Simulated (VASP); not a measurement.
# PrW2I2 (P-3m1) in VASP: single point with PBE

Aim: the single point of PrW2I2 with PBE.

Program: VASP 6.6.1. These are calculated values, not measurements. Logs are shortened: lines on timing, memory, paths and dates and some standing lists are left out, and cuts for length are marked.

### Step 1. The cell of the first run

The structure is trigonal, space group P-3m1 (No. 164). Conventional cell: a = 4.728 Å, b = 4.728 Å, c = 6.349 Å, α = 90.00°, β = 90.00°, γ = 120.00°. Pr (site symmetry -3m) has 6 W at 2.89 Å and 6 I at 3.43 Å within 3.8 Å. Within 3.8 Å of W (site symmetry 3m) lie 3 Pr at 2.89 Å and 5 I at 2.95 to 3.31 Å and 3 W at 3.33 Å. Within 3.9 Å of I (site symmetry 3m) lie 5 W at 2.95 to 3.31 Å and 3 Pr at 3.43 Å and 3 I at 3.49 Å.

The cell was built from a structure type or drawn by symmetry, and may not be a known phase.

### Step 2. Single point, PBE

INCAR

```
  ALGO = Normal
  EDIFF = 1E-6
  ENCUT = 500
  GGA = PE
  GGA_COMPAT = F
  ISIF = 2
  ISMEAR = 0
  LASPH = T
  LCHARG = F
  LMAXMIX = 6
  LREAL = F
  LWAVE = F
  NBANDS = 34
  NELM = 200
  PREC = Accurate
  SIGMA = 0.2
```

KPOINTS

```
k-points
0
Gamma
  4 4 2
```

POSCAR

```
PrW2I2
1.0
    4.7275917919      0.0000000027      0.0000000000
   -2.3637958983      4.0942145892      0.0000000000
    0.0000000000      0.0000000000      6.3491827994
Pr W I
1 2 2
Direct
    0.0000000000      0.0000000000      0.0000000000
    0.6666666667      0.3333333333      0.8495868986
    0.3333333333      0.6666666667      0.1504131014
    0.6666666667      0.3333333333      0.3282561818
    0.3333333333      0.6666666667      0.6717438182
```

Potentials or basis: VASP PAW PBE potentials, release 64 (Pr_3, W_sv, I), 4f in core.

On the command line:

```console
$ cat potpaw_PBE.64/Pr_3/POTCAR potpaw_PBE.64/W_sv/POTCAR potpaw_PBE.64/I/POTCAR > POTCAR
$ mpirun -np 1 vasp_std > vasp.out
```

OUTCAR:

```text
EDIFF = 1E-6
   ENCUT = 500
   GGA = PE
   ISIF = 2
   ISMEAR = 0
   LASPH = T
   LREAL = F
   NELM = 200
   PREC = Accurate

 ion  position               nearest neighbor table
   1  0.000  0.000  0.000-   2 2.89   3 2.89   2 2.89   3 2.89   2 2.89   3 2.89   4 3.43   5 3.43
                             4 3.43   5 3.43   5 3.43   4 3.43
   2  0.667  0.333  0.850-   1 2.89   1 2.89   1 2.89   5 2.95   5 2.95   5 2.95   4 3.04   4 3.31
                             3 3.33   3 3.33   3 3.33
   3  0.333  0.667  0.150-   1 2.89   1 2.89   1 2.89   4 2.95   4 2.95   4 2.95   5 3.04   5 3.31
                             2 3.33   2 3.33   2 3.33
   4  0.667  0.333  0.328-   3 2.95   3 2.95   3 2.95   2 3.04   2 3.31   1 3.43   1 3.43   1 3.43
                             5 3.49   5 3.49   5 3.49
   5  0.333  0.667  0.672-   2 2.95   2 2.95   2 2.95   3 3.04   3 3.31   1 3.43   1 3.43   1 3.43
                             4 3.49   4 3.49   4 3.49

  LATTYP: Found a hexagonal cell.
 ALAT       =     4.7275917919
 C/A-ratio  =     1.3430057160

  Lattice vectors:

 A1 = (   4.7275917919,   0.0000000027,   0.0000000000)
 A2 = (  -2.3637958983,   4.0942145892,   0.0000000000)
 A3 = (   0.0000000000,   0.0000000000,   6.3491827994)

Analysis of symmetry for initial positions (statically):
=====================================================================
 Subroutine PRICEL returns:
 Original cell was already a primitive cell.

 Routine SETGRP: Setting up the symmetry group for a
 hexagonal supercell.

 Subroutine GETGRP returns: Found 12 space group operations
 (whereof 12 operations were pure point group operations)
 out of a pool of 24 trial point group operations.

The static configuration has the point symmetry D_3d.

Analysis of symmetry for dynamics (positions and initial velocities):
=====================================================================
 Subroutine PRICEL returns:
 Original cell was already a primitive cell.

 Routine SETGRP: Setting up the symmetry group for a
 hexagonal supercell.

 Subroutine GETGRP returns: Found 12 space group operations
 (whereof 12 operations were pure point group operations)
 out of a pool of 24 trial point group operations.

The dynamic configuration has the point symmetry D_3d.

 Subroutine INISYM returns: Found 12 space group operations
 (whereof 12 operations are pure point group operations),
 and found     1 'primitive' translations

----------------------------------------------------------------------------------------

                                     Primitive cell

  volume of cell :     122.8934

  direct lattice vectors                    reciprocal lattice vectors
     4.727591792  0.000000003  0.000000000     0.211524185  0.122123545  0.000000000
    -2.363795898  4.094214589  0.000000000    -0.000000000  0.244247090  0.000000000
     0.000000000  0.000000000  6.349182799     0.000000000  0.000000000  0.157500584

  length of vectors
     4.727591792  4.727591792  6.349182799     0.244247090  0.244247090  0.157500584

  position of ions in fractional coordinates (direct lattice)
     0.000000000  0.000000000  0.000000000
     0.666666667  0.333333333  0.849586899
     0.333333333  0.666666667  0.150413101
     0.666666667  0.333333333  0.328256182
     0.333333333  0.666666667  0.671743818

  ion indices of the primitive-cell ions
   primitive index   ion index
                 1           1
                 2           2
                 3           3
                 4           4
                 5           5

----------------------------------------------------------------------------------------

 KPOINTS: k-points

Automatic generation of k-mesh.
 Grid dimensions read from file:
 generate k-points for:    4    4    2

 Generating k-lattice:

  Cartesian coordinates                     Fractional coordinates (reciprocal lattice)
     0.052881046  0.030530886  0.000000000     0.250000000  0.000000000  0.000000000
    -0.000000000  0.061061773  0.000000000     0.000000000  0.250000000  0.000000000
     0.000000000  0.000000000  0.078750292     0.000000000  0.000000000  0.500000000

  Length of vectors
     0.061061773  0.061061773  0.078750292

  Shift w.r.t. Gamma in fractional coordinates (k-lattice)
     0.000000000  0.000000000  0.000000000

 Subroutine IBZKPT returns following result:
 ===========================================

 Found      8 irreducible k-points:

 Following reciprocal coordinates:
            Coordinates               Weight
  0.000000  0.000000  0.000000      1.000000
  0.250000  0.000000  0.000000      6.000000
  0.500000  0.000000  0.000000      3.000000
  0.250000  0.250000  0.000000      6.000000
  0.000000  0.000000  0.500000      1.000000
  0.250000  0.000000  0.500000      6.000000
  0.500000  0.000000  0.500000      3.000000
  0.250000  0.250000  0.500000      6.000000
   k-points           NKPTS =      8   k-points in BZ     NKDIM =      8   number of bands    NBANDS=     34
   number of dos      NEDOS =    301   number of ions     NIONS =      5
   total plane-waves  NPLWV =  62208
   dimension x,y,z NGX =    36 NGY =   36 NGZ =   48
   dimension x,y,z NGXF=    72 NGYF=   72 NGZF=   96
   ions per type =               1   2   2
   NGX,Y,Z   is equivalent  to a cutoff of  12.66, 12.66, 12.57 a.u.
   NGXF,Y,Z  is equivalent  to a cutoff of  25.32, 25.32, 25.14 a.u.
 SYSTEM =  unknown system
   PREC   = accura    normal or accurate (medium, high low for compatibility)
   ISTART =      0    job   : 0-new  1-cont  2-samecut
   ICHARG =      2    charge: 1-file 2-atom 10-const
   ISPIN  =      1    spin polarized calculation?
   LNONCOLLINEAR =      F non collinear calculations
   LSORBIT =      F    spin-orbit coupling
   LASPH  =      T    aspherical Exc in radial PAW
   ENCUT  =  500.0 eV  36.75 Ry    6.06 a.u.   8.62  8.62 11.58*2*pi/ulx,y,z
   NELM   =    200;   NELMIN=  2; NELMDL= -5     # of ELM steps
   EDIFF  = 0.1E-05   stopping-criterion for ELM
   LREAL  =      F    real-space projection
   EDIFFG = 0.1E-04   stopping-criterion for IOM
   NSW    =      0    number of steps for IOM
   IBRION =     -1    ionic relax: 0-MD 1-quasi-New 2-CG
   NFREE  =      0    steps in history (QN), initial steepest desc. (CG)
   ISIF   =      2    stress and relaxation
   ISYM   =      2    0-nonsym 1-usesym 2-fastsym
   POTIM  = 0.5000    time-step for ionic-motion
   TEBEG  =    0.0;   TEEND  =   0.0 temperature during run
   PSTRESS=    0.0 pullay stress
   NELECT =      53.0000    total number of electrons
   NUPDOWN=      -1.0000    fix difference up-down
   EMIN   =  10.00;   EMAX   =-10.00  energy-range for DOS
   EFERMI =   0.00;   METHOD = LEGACY
   ISMEAR =     0;   SIGMA  =   0.20  broadening in eV -4-tet -1-fermi 0-gaus
   EFERMI_NEDOS =   21; number of points for ismear=-14 and -15
   IALGO  =     38    algorithm
   IMIX   =      4    mixing-type and parameters
     AMIX     =   0.40;   BMIX     =  1.00
     AMIX_MAG =   1.60;   BMIX_MAG =  1.00
  volume/ion in A,a.u.               =      24.58       165.87
  Fermi-wavevector in a.u.,A,eV,Ry     =   1.236870  2.337345 20.814831  1.529847
  Thomas-Fermi vector in A             =   2.371460
   LORBIT       =      0    0 simple, 1 ext, 2 COOP (PROOUT), +10 PAW based schemes
   GGA     = PE    functional components
   LHFCALC =     F    Hartree Fock is set to
   AEXX    =    0.0000 exact exchange contribution
   IVDW    =     0    specifies the selected vdW correction
   LEPSILON=     F    determine dielectric tensor
   LRPA    =     F    only Hartree local field effects (RPA)
 non-spin polarized calculation
 Gauss-broadening in eV      SIGMA  =   0.20
  energy-cutoff  :      500.00
  volume of cell :      122.89
 maximum number of plane-waves:      3149
 NGX is ok and might be reduce to    36
   NGX = 17   NGY = 17   NGZ = 23

 number of electron      52.9999997 magnetization

 Free energy of the ion-electron system (eV)
  ---------------------------------------------------
  ext. energy  EPLUGINS =         0.00000000
  ---------------------------------------------------
  free energy    TOTEN  =       -27.67472252 eV

  energy without entropy =      -27.61076930  energy(sigma->0) =      -27.64274591

 E-fermi :   8.1755     XC(G=0): -10.8404

 val. band max:        8.1255995243   @ k =   0.0000   0.0000   0.0000
 cond. band min:       8.2478818514   @ k =   0.2500   0.0000   0.0000
 fundamental gap:      0.1222823271
 Fermi energy:         8.1755381107

 k-point     1 :       0.0000    0.0000    0.0000
  band No.  band energies     occupation
      1     -65.8613      2.00000
      2     -65.8550      2.00000
      3     -30.1615      2.00000
      4     -30.1615      2.00000
      5     -30.1107      2.00000
      6     -30.1107      2.00000
[... 26 lines left out ...]
     33      10.2462      0.00000
     34      10.8951      0.00000

 k-point     2 :       0.2500    0.0000    0.0000
  band No.  band energies     occupation
      1     -65.8604      2.00000
      2     -65.8557      2.00000
      3     -30.1784      2.00000
      4     -30.1677      2.00000
      5     -30.1427      2.00000
      6     -30.1059      2.00000
[... 26 lines left out ...]
     33      11.1289      0.00000
     34      11.7274      0.00000

 k-point     3 :       0.5000    0.0000    0.0000
  band No.  band energies     occupation
      1     -65.8591      2.00000
      2     -65.8570      2.00000
      3     -30.2062      2.00000
      4     -30.1730      2.00000
      5     -30.1433      2.00000
      6     -30.1020      2.00000
[... 26 lines left out ...]
     33      10.9496      0.00000
     34      11.1802      0.00000

 k-point     4 :       0.2500    0.2500    0.0000
  band No.  band energies     occupation
      1     -65.8591      2.00000
      2     -65.8570      2.00000
      3     -30.2101      2.00000
      4     -30.1639      2.00000
      5     -30.1494      2.00000
      6     -30.1014      2.00000
[... 26 lines left out ...]
     33      11.0826      0.00000
     34      11.6561      0.00000

 k-point     5 :       0.0000    0.0000    0.5000
  band No.  band energies     occupation
      1     -65.8613      2.00000
      2     -65.8549      2.00000
      3     -30.1614      2.00000
      4     -30.1614      2.00000
      5     -30.1107      2.00000
      6     -30.1107      2.00000
[... 26 lines left out ...]
     33       9.8017      0.00000
     34      10.3656      0.00000

 k-point     6 :       0.2500    0.0000    0.5000
  band No.  band energies     occupation
      1     -65.8604      2.00000
      2     -65.8557      2.00000
      3     -30.1784      2.00000
      4     -30.1676      2.00000
      5     -30.1429      2.00000
      6     -30.1060      2.00000
[... 26 lines left out ...]
     33      10.5997      0.00000
     34      10.9482      0.00000

 k-point     7 :       0.5000    0.0000    0.5000
  band No.  band energies     occupation
      1     -65.8591      2.00000
      2     -65.8570      2.00000
      3     -30.2064      2.00000
      4     -30.1729      2.00000
      5     -30.1436      2.00000
      6     -30.1021      2.00000
[... 26 lines left out ...]
     33      10.4774      0.00000
     34      10.5054      0.00000

 k-point     8 :       0.2500    0.2500    0.5000
  band No.  band energies     occupation
      1     -65.8591      2.00000
      2     -65.8570      2.00000
      3     -30.2100      2.00000
      4     -30.1641      2.00000
      5     -30.1497      2.00000
      6     -30.1015      2.00000
[... 26 lines left out ...]
     33      11.1019      0.00000
     34      11.3030      0.00000

------------------------ aborting loop because EDIFF is reached ----------------------------------------

  FORCE on cell =-STRESS in cart. coord.  units (eV):
  Direction    XX          YY          ZZ          XY          YZ          ZX
  --------------------------------------------------------------------------------------
  -------------------------------------------------------------------------------------
  Total       -0.0164584     -0.0164584     -0.2292384      0.0000000      0.0000000     -0.0000000
  in kB       -0.2145708     -0.2145708     -2.9886126      0.0000000      0.0000000     -0.0000000
  external PRESSURE =      -1.1392514 kB  Pullay stress =       0.0000000 kB

 VOLUME and BASIS-vectors are now :
 -----------------------------------------------------------------------------
  energy-cutoff  :      500.00
  volume of cell :      122.89
      direct lattice vectors                 reciprocal lattice vectors
     4.727591792  0.000000003  0.000000000     0.211524185  0.122123545  0.000000000
    -2.363795898  4.094214589  0.000000000    -0.000000000  0.244247090  0.000000000
     0.000000000  0.000000000  6.349182799     0.000000000  0.000000000  0.157500584

 POSITION                                       TOTAL-FORCE (eV/Angst)
 -----------------------------------------------------------------------------------
      0.00000      0.00000      0.00000         0.000000      0.000000      0.000000
      2.36380      1.36474      5.39418         0.000000     -0.000000     -0.002016
     -0.00000      2.72948      0.95500        -0.000000      0.000000      0.002016
      2.36380      1.36474      2.08416        -0.000000      0.000000      0.005101
     -0.00000      2.72948      4.26502         0.000000     -0.000000     -0.005101
 -----------------------------------------------------------------------------------
    total drift:                                0.000000     -0.000000      0.000000

  FREE ENERGIE OF THE ION-ELECTRON SYSTEM (eV)
  ---------------------------------------------------
  free  energy   TOTEN  =       -27.6747225225 eV

  energy  without entropy=      -27.6107692960  energy(sigma->0) =      -27.64274591
```

It took 21 s on 1 thread of AMD EPYC 9R45 (Zen 5), shared host; peak memory 0.22 GiB.

What came out:

```yaml
Free_energy: -27.6747 eV
Pressure: -0.1 GPa
Largest_force: 0.005 eV/Å
Band_gap_on_the_k_mesh: zero (an odd number of electrons rules out a gap without spin polarisation)
```

Forces on the atoms (eV/Å):
```
Pr   0.000  0.000  0.000
W    0.000  0.000 -0.002
W    0.000  0.000  0.002
I    0.000  0.000  0.005
I    0.000  0.000 -0.005
```

Stress tensor (GPa, compression positive):
```
-0.02  0.00  0.00
 0.00 -0.02  0.00
 0.00  0.00 -0.30
```

Caveat: the k points lie up to 0.49 Å⁻¹ apart, too coarse for converged energies and pressures of a metal; spin-orbit coupling is left out, which moves the levels of the heavy elements; the 4f electrons are frozen in the core, so they carry no moment and show no levels; an odd number of electrons without spin polarisation forces a metal; a magnetic or distorted state may lie lower; the run has no spin polarisation. Spin polarisation is off, so any magnetic state and its effect on volume and gap are missing.
